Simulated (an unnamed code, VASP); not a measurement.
**Cu in VASP and in the unnamed code**

```xyz
2
Lattice="1.1741 -4.1464 0.0000 1.1741 4.1464 0.0000 0.0000 0.0000 2.5841" Properties=species:S:1:pos:R:3 pbc="T T T"
Cu    1.1741    3.0364    0.6460
Cu    1.1741   -3.0364    1.9380
```

Change from the starting cell: volume 12.580 Å^3 an atom, stretch along a over the lengths across it, relative to the relaxed cell 0.9230.

Alike in both runs: task single point; functional PBEsol; k mesh 22 × 22 × 20; occupations gaussian, width 0.15 eV; no spin polarisation.

|  | VASP | unnamed code |
| --- | --- | --- |
| version | VASP 6.6.1 | unnamed code |
| potentials or method | VASP PAW PBE potentials, release 64 (Cu) | scalar-relativistic, plane waves, PAW |
| plane-wave cutoff (eV) | 520 | 520 |
| valence electrons in the cell | 22 | 38 |

```csv
,VASP,unnamed code,unnamed code less VASP
gap on the k mesh at the Fermi level (eV),none,none,-
pressure (GPa),-5.9,-6.7,-0.81
"traceless stress, the component that is largest in VASP (GPa)",13.45,13.54,+0.091
rms of the force components (eV/Å),0.034,0.030,-0.0035
```

VASP's potentials were made for PBE, not for PBEsol, and the unnamed code warns of the same on its side. Atom by atom the forces differ by 0.003 eV/Å (rms over components). A gap of «none» marks a metal or a gap that the smearing closes. The functional is the same, so the differences come from potentials, cutoffs and numerics. VASP's potentials hold 22 valence electrons a cell and the unnamed code's 38, so a difference there can come from the potentials and not from the codes.

How long it took:

|  | VASP | unnamed code |
| --- | --- | --- |
| wall time | not given | 58 s |
| run on | 1 core | 2 threads |
| processor | Intel Xeon Platinum 8488C (Sapphire Rapids) | Arm Neoverse N1 |
| launch command | `mpirun -np 1 vasp_std > vasp.out` | `dft run input.yaml --threads 2 --pin off --max-ram 4096MiB --backend cpu --events-out ev --progress --plain --runs-dir out` |

Each time is that of a single run on a host shared with other jobs, which can slow it. A run may also have computed things that aren't shown. The unnamed code was a development build. These times show the scale of the cost.
